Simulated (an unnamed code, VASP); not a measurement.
## One calculation of Sn, two programs

Contents of INCAR:

```
SYSTEM = Sn
PREC = Accurate ; ENCUT = 520
EDIFF = 1E-7 ; ISMEAR = -1
SIGMA = 0.1 ; LREAL = .False.
LASPH = .True. ; NELM = 100
ALGO = Normal ; ISIF = 2
LWAVE = .False. ; LCHARG = .False.
GGA = CA ; NBANDS = 21
```

File KPOINTS:

```
regular mesh
0
Gamma
  7 7 7
  0 0 0
```

The input POSCAR:

```
Sn
1.0
    0.0000000000      3.2380799619      3.2380799619
    3.2380799619      0.0000000000      3.2380799619
    3.2380799619      3.2380799619      0.0000000000
Sn
2
Direct
    0.5000000000      0.5000000000      0.5000000000
    0.7500000000      0.7500000000      0.7500000000
```

Input for the unnamed code:

```yaml
crystal:
  lattice:
    - [0.0, 3.2380799619, 3.2380799619]
    - [3.2380799619, 0.0, 3.2380799619]
    - [3.2380799619, 3.2380799619, 0.0]
  atoms:
    - { symbol: Sn, position: [0.5, 0.5, 0.5] }
    - { symbol: Sn, position: [0.75, 0.75, 0.75] }
hamiltonian:
  xc: lda
  pseudopotentials:
    kind: paw
    paw:
      Sn: "pseudopotentials/Sn.paw"
basis:
  ecutwfc: 420
  fft_grid_basis: typed
kpoints:
  mp_grid: { grid: [7, 7, 7], shift: [0, 0, 0] }
magnetization:
  spin_polarized: false
scf:
  occupations: { method: fermi_dirac, width: 0.1 }
  lower_state_search: "off"
output:
  stress: true
```

Alike in both runs: task single point; functional LDA; k mesh 7 × 7 × 7; occupations fermi-dirac, width 0.1 eV; no spin polarisation.

```csv
,VASP,unnamed code
version,VASP 6.6.1,unnamed code
potentials or method,"VASP PAW LDA potentials, release 64 (Sn_d), cutoff 520 eV","plane waves (420 eV) with PAW, scalar-relativistic"
valence electrons in the cell,28,28
```

|  | VASP | unnamed code | unnamed code less VASP |
| --- | --- | --- | --- |
| pressure (GPa) | 0.0 | 0.0 | +0.01 |

LDA's correlation is that of Perdew and Zunger in VASP and of Perdew and Wang (1992) in the unnamed code.

Run times:

- unnamed code: 0.46 s of wall time on 2 threads of an Intel Xeon 6975P-C (Granite Rapids), started by `dft run input.yaml --threads 2 --pin off --max-ram 5120MiB --backend cpu --events-out ev --progress --plain --runs-dir out`.

Each run was timed once on a host shared with other jobs, which can slow it. A run may also have computed things that aren't shown. The unnamed code was a development build.
